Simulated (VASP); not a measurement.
Input of a VASP 6.6.1 run:

File INCAR:

```
SYSTEM = CaS
PREC     = Accurate       ! precision mode
ENCUT    = 500            ! plane-wave cutoff, eV
EDIFF    = 1E-6           ! SCF threshold, eV
ISMEAR   = 0              ! smearing method
SIGMA    = 0.1            ! smearing width, eV
LREAL    = .False.        ! projectors in reciprocal space
LASPH    = .True.         ! aspherical terms in the spheres
NELM     = 120            ! most SCF steps
ALGO     = Normal         ! electronic algorithm
ISIF     = 2              ! what is computed and relaxed
LWAVE    = .False.        ! write WAVECAR
LCHARG   = .True.         ! write CHGCAR
GGA      = PE             ! functional
LELF     = .True.         ! ELF
LVHAR    = .True.       
NBANDS   = 15             ! bands
GGA_COMPAT= .False.
```

The input KPOINTS:

```
regular mesh
0
Gamma
  6 6 6
  0 0 0
```

POSCAR

```
CaS
1.0
    0.0000000000      2.8517888031      2.8517888031
    2.8517888031      0.0000000000      2.8517888031
    2.8517888031      2.8517888031      0.0000000000
Ca S
1 1
Direct
    0.5000000000      0.5000000000      0.5000000000
    0.0000000000      0.0000000000      0.0000000000
```

Potentials or basis: VASP PAW PBE potentials, release 64 (Ca_sv, S).

Launch:

```bash
$ cat potpaw_PBE.64/Ca_sv/POTCAR potpaw_PBE.64/S/POTCAR > POTCAR
$ mpirun -np 1 vasp_std > vasp.out
```

Task: Predict the band gap on the k mesh.

Result: 2.37 eV (least direct gap 3.17 eV).

Task: Predict the pressure.

Result: 0.4 GPa.

A k mesh can miss the band edges.

Timing: the PBE single point behind this (2 atoms in its input) took 8.4 s of wall time on one MPI rank of Intel Xeon 6975P-C (Granite Rapids). The host was shared with other jobs, which can slow a run.
